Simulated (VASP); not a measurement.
# Al (Fd-3m) in VASP: single point with LDA

Aim: the single point of Al with LDA.

Program: VASP 6.6.1. These are calculated values, not measurements. Logs are shortened: lines on timing, memory, paths and dates and some standing lists are left out, and cuts for length are marked.

## (1) The cell of the first run

It takes space group Fd-3m (No. 227, cubic). Conventional cell: a = 5.953 Å, b = 5.953 Å, c = 5.953 Å, α = 90.00°, β = 90.00°, γ = 90.00°. Within 3.4 Å of Al (site symmetry -43m) lie 4 Al at 2.58 Å.

This isn't the form of Al at room conditions, which is fcc.

## (2) Single point, LDA (26.36 Å³/atom)

INCAR

```
SYSTEM = Al
PREC     = Accurate       ! precision mode
ENCUT    = 500            ! plane-wave cutoff, eV
EDIFF    = 1E-6           ! SCF threshold, eV
ISMEAR   = -1             ! smearing method
SIGMA    = 0.08           ! smearing width, eV
LREAL    = .FALSE.        ! projectors in reciprocal space
LASPH    = .TRUE.         ! aspherical terms in the spheres
NELM     = 120            ! most SCF steps
ALGO     = Normal         ! electronic algorithm
ISIF     = 2              ! what is computed and relaxed
LWAVE    = .FALSE.        ! write WAVECAR
LCHARG   = .FALSE.        ! write CHGCAR
GGA      = CA             ! functional
NBANDS   = 10             ! bands
GGA_COMPAT= .FALSE.
```

KPOINTS

```
regular mesh
0
G
  12 12 12
  0 0 0
```

POSCAR

```
Al
1.0
    0.0000000000      2.9762587008      2.9762587008
    2.9762587008      0.0000000000      2.9762587008
    2.9762587008      2.9762587008      0.0000000000
Al
2
Direct
   -0.1250000000     -0.1250000000     -0.1250000000
    0.1250000000      0.1250000000      0.1250000000
```

Potentials or basis: VASP PAW LDA potentials, release 64 (Al).

Run with:

```sh
cat potpaw_LDA.64/Al/POTCAR > POTCAR
mpirun -np 1 vasp_std > vasp.out
```

OUTCAR:

```text
SYSTEM = Al
   PREC = Accurate
   ENCUT = 500
   EDIFF = 1E-6
   ISMEAR = -1
   LREAL = .FALSE.
   LASPH = .TRUE.
   NELM = 120
   ISIF = 2
   GGA = CA

 ion  position               nearest neighbor table
   1  0.875  0.875  0.875-   2 2.58   2 2.58   2 2.58   2 2.58
   2  0.125  0.125  0.125-   1 2.58   1 2.58   1 2.58   1 2.58

  LATTYP: Found a face centered cubic cell.
 ALAT       =     5.9525174016

  Lattice vectors:

 A1 = (   0.0000000000,   2.9762587008,   2.9762587008)
 A2 = (   2.9762587008,   0.0000000000,   2.9762587008)
 A3 = (   2.9762587008,   2.9762587008,   0.0000000000)

Analysis of symmetry for initial positions (statically):
=====================================================================
 Subroutine PRICEL returns:
 Original cell was already a primitive cell.

 Routine SETGRP: Setting up the symmetry group for a
 face centered cubic supercell.

 Subroutine GETGRP returns: Found 48 space group operations
 (whereof 12 operations were pure point group operations)
 out of a pool of 48 trial point group operations.

The static configuration has the point symmetry D_3d.
 The point group associated with its full space group is O_h .

Analysis of symmetry for dynamics (positions and initial velocities):
=====================================================================
 Subroutine PRICEL returns:
 Original cell was already a primitive cell.

 Routine SETGRP: Setting up the symmetry group for a
 face centered cubic supercell.

 Subroutine GETGRP returns: Found 48 space group operations
 (whereof 12 operations were pure point group operations)
 out of a pool of 48 trial point group operations.

The dynamic configuration has the point symmetry D_3d.
 The point group associated with its full space group is O_h .

 Subroutine INISYM returns: Found 48 space group operations
 (whereof 12 operations are pure point group operations),
 and found     1 'primitive' translations

----------------------------------------------------------------------------------------

                                     Primitive cell

  volume of cell :      52.7281

  direct lattice vectors                    reciprocal lattice vectors
     0.000000000  2.976258701  2.976258701    -0.167996149  0.167996149  0.167996149
     2.976258701  0.000000000  2.976258701     0.167996149 -0.167996149  0.167996149
     2.976258701  2.976258701  0.000000000     0.167996149  0.167996149 -0.167996149
[... 88 lines left out ...]
   IBRION =     -1    ionic relax: 0-MD 1-quasi-New 2-CG
   NFREE  =      0    steps in history (QN), initial steepest desc. (CG)
   ISIF   =      2    stress and relaxation
   ISYM   =      2    0-nonsym 1-usesym 2-fastsym
   POTIM  = 0.5000    time-step for ionic-motion
   TEBEG  =    0.0;   TEEND  =   0.0 temperature during run
   PSTRESS=    0.0 pullay stress
   NELECT =       6.0000    total number of electrons
   NUPDOWN=      -1.0000    fix difference up-down
   EMIN   =  10.00;   EMAX   =-10.00  energy-range for DOS
   EFERMI =   0.00;   METHOD = LEGACY
   ISMEAR =    -1;   SIGMA  =   0.08  broadening in eV -4-tet -1-fermi 0-gaus
   EFERMI_NEDOS =   21; number of points for ismear=-14 and -15
   IALGO  =     38    algorithm
   IMIX   =      4    mixing-type and parameters
     AMIX     =   0.40;   BMIX     =  1.00
     AMIX_MAG =   1.60;   BMIX_MAG =  1.00
  volume/ion in A,a.u.               =      26.36       177.91
  Fermi-wavevector in a.u.,A,eV,Ry     =   0.793313  1.499144  8.562766  0.629346
  Thomas-Fermi vector in A             =   1.899224
   LORBIT       =      0    0 simple, 1 ext, 2 COOP (PROOUT), +10 PAW based schemes
   GGA     = CA    functional components
   LHFCALC =     F    Hartree Fock is set to
   AEXX    =    0.0000 exact exchange contribution
   IVDW    =     0    specifies the selected vdW correction
   LEPSILON=     F    determine dielectric tensor
   LRPA    =     F    only Hartree local field effects (RPA)
 non-spin polarized calculation
  energy-cutoff  :      500.00
  volume of cell :       52.73
 maximum number of plane-waves:      1363
   NGX = 15   NGY = 15   NGZ = 15

 number of electron       6.0000000 magnetization

 Free energy of the ion-electron system (eV)
  ---------------------------------------------------
  ext. energy  EPLUGINS =         0.00000000
  ---------------------------------------------------
  free energy    TOTEN  =        -6.78638272 eV

  energy without entropy =       -6.75270962  energy(sigma->0) =       -6.76954617

 E-fermi :   2.8991     XC(G=0):  -8.4479

 val. band max:        2.8983338647   @ k =   0.4167   0.1667   0.0000
 cond. band min:       2.9052776168   @ k =   0.3333   0.2500   0.0833
 fundamental gap:      0.0069437521
 Fermi energy:         2.8991324924

 k-point     1 :       0.0000    0.0000    0.0000
  band No.  band energies     occupation
      1      -5.1327      2.00000
      2       5.0956      0.00000
      3       5.0956      0.00000
      4       5.0956      0.00000
      5       6.9394      0.00000
      6       6.9394      0.00000
      7       6.9394      0.00000
      8       8.3995      0.00000
      9      10.8304      0.00000
     10      10.9304      0.00000
[... 287 lines left out ...]
 k-point    24 :      -0.4167    0.1667    0.0000
  band No.  band energies     occupation
      1      -2.7978      2.00000
      2      -0.8077      2.00000
      3       2.3857      1.99674
      4       3.6625      0.00014
      5       6.4280      0.00000
      6       8.2276      0.00000
      7       8.3136      0.00000
      8      11.4107      0.00000
      9      11.8130      0.00000
     10      11.9312      0.00000

 [... further k-points ...]

------------------------ aborting loop because EDIFF is reached ----------------------------------------

  FORCE on cell =-STRESS in cart. coord.  units (eV):
  Direction    XX          YY          ZZ          XY          YZ          ZX
  --------------------------------------------------------------------------------------
  -------------------------------------------------------------------------------------
  Total        0.0127916      0.0127916      0.0127916     -0.0000000      0.0000000      0.0000000
  in kB        0.3886818      0.3886818      0.3886818     -0.0000000      0.0000000      0.0000000
  external PRESSURE =       0.3886818 kB  Pullay stress =       0.0000000 kB

 VOLUME and BASIS-vectors are now :
 -----------------------------------------------------------------------------
  energy-cutoff  :      500.00
  volume of cell :       52.73
      direct lattice vectors                 reciprocal lattice vectors
     0.000000000  2.976258701  2.976258701    -0.167996149  0.167996149  0.167996149
     2.976258701  0.000000000  2.976258701     0.167996149 -0.167996149  0.167996149
     2.976258701  2.976258701  0.000000000     0.167996149  0.167996149 -0.167996149

 POSITION                                       TOTAL-FORCE (eV/Angst)
 -----------------------------------------------------------------------------------
      5.20845      5.20845      5.20845         0.000000     -0.000000      0.000000
      0.74406      0.74406      0.74406        -0.000000      0.000000     -0.000000
 -----------------------------------------------------------------------------------
    total drift:                                0.000000      0.000000     -0.000000

  FREE ENERGIE OF THE ION-ELECTRON SYSTEM (eV)
  ---------------------------------------------------
  free  energy   TOTEN  =        -6.7863827217 eV

  energy  without entropy=       -6.7527096183  energy(sigma->0) =       -6.76954617
```

It took 22 s on 1 thread of AMD EPYC (Zen 4), shared host; peak memory 0.13 GiB.

Results:

```
Free energy            : -6.7864 eV
Pressure               : 0.0 GPa
Band gap on the k mesh : zero (bands 3 and 4 overlap by 3.64 eV)
```

Levels at points of the mesh, in eV from the Fermi level:
```
           k point  band 1  band 2  band 3  band 4  band 5  band 6
(0.00, 0.00, 0.00)   -8.03    2.20    2.20    2.20    4.04    4.04
(0.50, 0.00, 0.00)   -5.93   -3.94    1.15    1.15    3.35    4.45
(0.50, 0.50, 0.00)   -4.40   -4.40   -0.39   -0.39    2.09    2.09
```
